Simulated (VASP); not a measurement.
# Ag3O4 (Pm-3m) in VASP: a series of runs

The runs below take Ag3O4 through single point, relaxation of cell and atoms, with PBE.

Program: VASP 6.6.1. These are calculated values, not measurements. Logs are shortened: lines on timing, memory, paths and dates and some standing lists are left out, and cuts for length are marked.

### 1 The cell of the first run

The structure is cubic, space group Pm-3m (No. 221). The conventional cell has a = 4.475 Å, b = 4.475 Å, c = 4.475 Å, α = 90.00°, β = 90.00°, γ = 90.00°. Within 3.0 Å of Ag (site symmetry 4/mmm) lie 6 O at 2.24 Å. Within 3.0 Å of O (site symmetry m-3m) lie 6 Ag at 2.24 Å. O (site symmetry 4/mmm) has 4 Ag at 2.24 Å within 3.0 Å.

### 2 Single point, PBE

Input file INCAR:

```
PREC     = Accurate       # precision mode
ENCUT    = 520            # plane-wave cutoff, eV
EDIFF    = 1E-6           # SCF threshold, eV
ISMEAR   = 0              # smearing method
SIGMA    = 0.1            # smearing width, eV
LREAL    = F              # projectors in reciprocal space
LASPH    = T              # aspherical terms in the spheres
NELM     = 100            # most SCF steps
ALGO     = Normal         # electronic algorithm
ISIF     = 2              # what is computed and relaxed
LWAVE    = F              # write WAVECAR
LCHARG   = T              # write CHGCAR
GGA      = PE             # functional
LELF     = T              # ELF
LVHAR    = T            
NBANDS   = 38             # bands
```

Input file KPOINTS:

```
Automatic mesh
0
Gamma
  4 4 4
```

Input file POSCAR:

```
Ag3O4
1.0
    4.4753454482      0.0000000000      0.0000000000
    0.0000000000      4.4753454482      0.0000000000
    0.0000000000      0.0000000000      4.4753454482
Ag O
3 4
Direct
    0.5000000000      0.5000000000      0.0000000000
    0.0000000000      0.5000000000      0.5000000000
    0.5000000000      0.0000000000      0.5000000000
    0.5000000000      0.5000000000      0.5000000000
    0.5000000000      0.0000000000      0.0000000000
    0.0000000000      0.5000000000      0.0000000000
    0.0000000000      0.0000000000      0.5000000000
```

Potentials or basis: VASP PAW PBE potentials, release 64 (Ag, O).

Run with:

```console
$ cat potpaw_PBE.64/Ag/POTCAR potpaw_PBE.64/O/POTCAR > POTCAR
$ mpirun -np 1 vasp_std > vasp.out
```

OUTCAR:

```text
PREC = Accurate
   ENCUT = 520
   EDIFF = 1E-6
   ISMEAR = 0
   LREAL = F
   LASPH = T
   NELM = 100
   ISIF = 2
   GGA = PE

 ion  position               nearest neighbor table
   1  0.500  0.500  0.000-   4 2.24   5 2.24   6 2.24   4 2.24   5 2.24   6 2.24   3 3.16   3 3.16
                             3 3.16   2 3.16   3 3.16   2 3.16   2 3.16   2 3.16
   2  0.000  0.500  0.500-   4 2.24   6 2.24   7 2.24   6 2.24   7 2.24   4 2.24   3 3.16   3 3.16
                             1 3.16   1 3.16   3 3.16   1 3.16   1 3.16   3 3.16
   3  0.500  0.000  0.500-   4 2.24   5 2.24   7 2.24   5 2.24   4 2.24   7 2.24   2 3.16   1 3.16
                             2 3.16   1 3.16   1 3.16   2 3.16   1 3.16   2 3.16
   4  0.500  0.500  0.500-   1 2.24   2 2.24   3 2.24   1 2.24   3 2.24   2 2.24
   5  0.500  0.000  0.000-   1 2.24   3 2.24   3 2.24   1 2.24
   6  0.000  0.500  0.000-   1 2.24   2 2.24   2 2.24   1 2.24
   7  0.000  0.000  0.500-   2 2.24   3 2.24   2 2.24   3 2.24

  LATTYP: Found a simple cubic cell.
 ALAT       =     4.4753454482

  Lattice vectors:

 A1 = (   4.4753454482,   0.0000000000,   0.0000000000)
 A2 = (   0.0000000000,   4.4753454482,   0.0000000000)
 A3 = (   0.0000000000,   0.0000000000,   4.4753454482)

Analysis of symmetry for initial positions (statically):
=====================================================================
 Subroutine PRICEL returns:
 Original cell was already a primitive cell.

 Routine SETGRP: Setting up the symmetry group for a
 simple cubic supercell.

 Subroutine GETGRP returns: Found 48 space group operations
 (whereof 48 operations were pure point group operations)
 out of a pool of 48 trial point group operations.

The static configuration has the point symmetry O_h .

Analysis of symmetry for dynamics (positions and initial velocities):
=====================================================================
 Subroutine PRICEL returns:
 Original cell was already a primitive cell.

 Routine SETGRP: Setting up the symmetry group for a
 simple cubic supercell.

 Subroutine GETGRP returns: Found 48 space group operations
 (whereof 48 operations were pure point group operations)
 out of a pool of 48 trial point group operations.

The dynamic configuration has the point symmetry O_h .

 Subroutine INISYM returns: Found 48 space group operations
 (whereof 48 operations are pure point group operations),
 and found     1 'primitive' translations

----------------------------------------------------------------------------------------

                                     Primitive cell

  volume of cell :      89.6354

  direct lattice vectors                    reciprocal lattice vectors
     4.475345448  0.000000000  0.000000000     0.223446438  0.000000000  0.000000000
     0.000000000  4.475345448  0.000000000     0.000000000  0.223446438  0.000000000
     0.000000000  0.000000000  4.475345448     0.000000000  0.000000000  0.223446438

  length of vectors
     4.475345448  4.475345448  4.475345448     0.223446438  0.223446438  0.223446438

  position of ions in fractional coordinates (direct lattice)
     0.500000000  0.500000000  0.000000000
     0.000000000  0.500000000  0.500000000
     0.500000000  0.000000000  0.500000000
     0.500000000  0.500000000  0.500000000
     0.500000000  0.000000000  0.000000000
     0.000000000  0.500000000  0.000000000
     0.000000000  0.000000000  0.500000000

  ion indices of the primitive-cell ions
   primitive index   ion index
                 1           1
                 2           2
                 3           3
                 4           4
                 5           5
                 6           6
                 7           7

----------------------------------------------------------------------------------------

 KPOINTS: Automatic mesh

Automatic generation of k-mesh.
 Grid dimensions read from file:
 generate k-points for:    4    4    4

 Generating k-lattice:

  Cartesian coordinates                     Fractional coordinates (reciprocal lattice)
     0.055861610  0.000000000  0.000000000     0.250000000  0.000000000  0.000000000
     0.000000000  0.055861610  0.000000000     0.000000000  0.250000000  0.000000000
     0.000000000  0.000000000  0.055861610     0.000000000  0.000000000  0.250000000

  Length of vectors
     0.055861610  0.055861610  0.055861610

  Shift w.r.t. Gamma in fractional coordinates (k-lattice)
     0.000000000  0.000000000  0.000000000

 Subroutine IBZKPT returns following result:
 ===========================================

 Found     10 irreducible k-points:

 Following reciprocal coordinates:
            Coordinates               Weight
  0.000000  0.000000  0.000000      1.000000
  0.250000  0.000000  0.000000      6.000000
  0.500000  0.000000  0.000000      3.000000
  0.250000  0.250000  0.000000     12.000000
  0.500000  0.250000  0.000000     12.000000
  0.500000  0.500000  0.000000      3.000000
  0.250000  0.250000  0.250000      8.000000
  0.500000  0.250000  0.250000     12.000000
  0.500000  0.500000  0.250000      6.000000
  0.500000  0.500000  0.500000      1.000000
   k-points           NKPTS =     10   k-points in BZ     NKDIM =     10   number of bands    NBANDS=     38
   number of dos      NEDOS =    301   number of ions     NIONS =      7
   total plane-waves  NPLWV =  46656
   dimension x,y,z NGX =    36 NGY =   36 NGZ =   36
   dimension x,y,z NGXF=    72 NGYF=   72 NGZF=   72
   ions per type =               3   4
   NGX,Y,Z   is equivalent  to a cutoff of  13.37, 13.37, 13.37 a.u.
   NGXF,Y,Z  is equivalent  to a cutoff of  26.75, 26.75, 26.75 a.u.
 SYSTEM =  unknown system
   PREC   = accura    normal or accurate (medium, high low for compatibility)
   ISTART =      0    job   : 0-new  1-cont  2-samecut
   ICHARG =      2    charge: 1-file 2-atom 10-const
   ISPIN  =      1    spin polarized calculation?
   LNONCOLLINEAR =      F non collinear calculations
   LSORBIT =      F    spin-orbit coupling
   LASPH  =      T    aspherical Exc in radial PAW
   ENCUT  =  520.0 eV  38.22 Ry    6.18 a.u.   8.32  8.32  8.32*2*pi/ulx,y,z
   NELM   =    100;   NELMIN=  2; NELMDL= -5     # of ELM steps
   EDIFF  = 0.1E-05   stopping-criterion for ELM
   LREAL  =      F    real-space projection
   EDIFFG = 0.1E-04   stopping-criterion for IOM
   NSW    =      0    number of steps for IOM
   IBRION =     -1    ionic relax: 0-MD 1-quasi-New 2-CG
   NFREE  =      0    steps in history (QN), initial steepest desc. (CG)
   ISIF   =      2    stress and relaxation
   ISYM   =      2    0-nonsym 1-usesym 2-fastsym
   POTIM  = 0.5000    time-step for ionic-motion
   TEBEG  =    0.0;   TEEND  =   0.0 temperature during run
   PSTRESS=    0.0 pullay stress
   NELECT =      57.0000    total number of electrons
   NUPDOWN=      -1.0000    fix difference up-down
   EMIN   =  10.00;   EMAX   =-10.00  energy-range for DOS
   EFERMI =   0.00;   METHOD = LEGACY
   ISMEAR =     0;   SIGMA  =   0.10  broadening in eV -4-tet -1-fermi 0-gaus
   EFERMI_NEDOS =   21; number of points for ismear=-14 and -15
   IALGO  =     38    algorithm
   IMIX   =      4    mixing-type and parameters
     AMIX     =   0.40;   BMIX     =  1.00
     AMIX_MAG =   1.60;   BMIX_MAG =  1.00
  volume/ion in A,a.u.               =      12.81        86.41
  Fermi-wavevector in a.u.,A,eV,Ry     =   1.407797  2.660350 26.965264  1.981891
  Thomas-Fermi vector in A             =   2.530019
   LORBIT       =      0    0 simple, 1 ext, 2 COOP (PROOUT), +10 PAW based schemes
   GGA     = PE    functional components
   LHFCALC =     F    Hartree Fock is set to
   AEXX    =    0.0000 exact exchange contribution
   IVDW    =     0    specifies the selected vdW correction
   LEPSILON=     F    determine dielectric tensor
   LRPA    =     F    only Hartree local field effects (RPA)
 non-spin polarized calculation
 Gauss-broadening in eV      SIGMA  =   0.10
  energy-cutoff  :      520.00
  volume of cell :       89.64
 maximum number of plane-waves:      2469
 NGX is ok and might be reduce to    36
   NGX = 17   NGY = 17   NGZ = 17

 number of electron      56.9999999 magnetization

 Free energy of the ion-electron system (eV)
  ---------------------------------------------------
  ext. energy  EPLUGINS =         0.00000000
  ---------------------------------------------------
  free energy    TOTEN  =       -26.07845913 eV

  energy without entropy =      -26.04870520  energy(sigma->0) =      -26.06358216

 E-fermi :   4.2674     XC(G=0): -11.2628

 val. band max:        4.2485002363   @ k =   0.5000   0.5000   0.5000
 cond. band min:       4.2824198738   @ k =   0.2500   0.2500   0.2500
 fundamental gap:      0.0339196375
 Fermi energy:         4.2674480539

 k-point     1 :       0.0000    0.0000    0.0000
  band No.  band energies     occupation
      1     -14.1101      2.00000
      2     -12.9082      2.00000
      3     -12.4965      2.00000
      4     -12.4965      2.00000
      5      -0.2275      2.00000
      6      -0.2275      2.00000
[... 30 lines left out ...]
     37      15.0133      0.00000
     38      15.3037      0.00000

 k-point     2 :       0.2500    0.0000    0.0000
  band No.  band energies     occupation
      1     -14.0199      2.00000
      2     -12.8310      2.00000
      3     -12.5370      2.00000
      4     -12.4232      2.00000
      5      -1.1341      2.00000
      6      -0.4971      2.00000
[... 30 lines left out ...]
     37      15.0357      0.00000
     38      16.4884      0.00000

 k-point     3 :       0.5000    0.0000    0.0000
  band No.  band energies     occupation
      1     -13.9244      2.00000
      2     -12.6968      2.00000
      3     -12.6368      2.00000
      4     -12.3474      2.00000
      5      -1.7059      2.00000
      6      -1.3376      2.00000
[... 30 lines left out ...]
     37      15.5694      0.00000
[... 207 lines left out ...]
 k-point     9 :       0.5000    0.5000    0.2500
  band No.  band energies     occupation
      1     -13.6953      2.00000
      2     -12.4423      2.00000
      3     -12.4423      2.00000
      4     -12.3664      2.00000
      5      -2.2820      2.00000
      6      -2.2820      2.00000
[... 30 lines left out ...]
     37      14.4590      0.00000
     38      14.4590      0.00000

 k-point    10 :       0.5000    0.5000    0.5000
  band No.  band energies     occupation
      1     -13.6241      2.00000
      2     -12.3622      2.00000
      3     -12.3622      2.00000
      4     -12.3622      2.00000
      5      -2.4608      2.00000
      6      -2.4608      2.00000
[... 30 lines left out ...]
     37      13.8800      0.00000
     38      13.8800      0.00000

------------------------ aborting loop because EDIFF is reached ----------------------------------------

  FORCE on cell =-STRESS in cart. coord.  units (eV):
  Direction    XX          YY          ZZ          XY          YZ          ZX
  --------------------------------------------------------------------------------------
  -------------------------------------------------------------------------------------
  Total       -0.0402921     -0.0402921     -0.0402921      0.0000000      0.0000000     -0.0000000
  in kB       -0.7201953     -0.7201953     -0.7201953      0.0000000      0.0000000     -0.0000000
  external PRESSURE =      -0.7201953 kB  Pullay stress =       0.0000000 kB

 VOLUME and BASIS-vectors are now :
 -----------------------------------------------------------------------------
  energy-cutoff  :      520.00
  volume of cell :       89.64
      direct lattice vectors                 reciprocal lattice vectors
     4.475345448  0.000000000  0.000000000     0.223446438  0.000000000  0.000000000
     0.000000000  4.475345448  0.000000000     0.000000000  0.223446438  0.000000000
     0.000000000  0.000000000  4.475345448     0.000000000  0.000000000  0.223446438

 POSITION                                       TOTAL-FORCE (eV/Angst)
 -----------------------------------------------------------------------------------
      2.23767      2.23767      0.00000         0.000000      0.000000      0.000000
      0.00000      2.23767      2.23767         0.000000      0.000000      0.000000
      2.23767      0.00000      2.23767         0.000000      0.000000      0.000000
      2.23767      2.23767      2.23767         0.000000      0.000000      0.000000
      2.23767      0.00000      0.00000         0.000000      0.000000      0.000000
      0.00000      2.23767      0.00000         0.000000      0.000000      0.000000
      0.00000      0.00000      2.23767         0.000000      0.000000      0.000000
 -----------------------------------------------------------------------------------
    total drift:                                0.000000      0.000000      0.000000

  FREE ENERGIE OF THE ION-ELECTRON SYSTEM (eV)
  ---------------------------------------------------
  free  energy   TOTEN  =       -26.0784591311 eV

  energy  without entropy=      -26.0487051951  energy(sigma->0) =      -26.06358216
```

It took 28 s on 1 thread of Intel Xeon 6975P-C (Granite Rapids), shared host; peak memory 0.2 GiB.

What came out:

```yaml
Free_energy: -26.0785 eV
Pressure: -0.1 GPa
```

Caveat: an odd number of electrons without spin polarisation forces a metal; a magnetic or distorted state may lie lower.

(Part 1 of 2 ends here.)
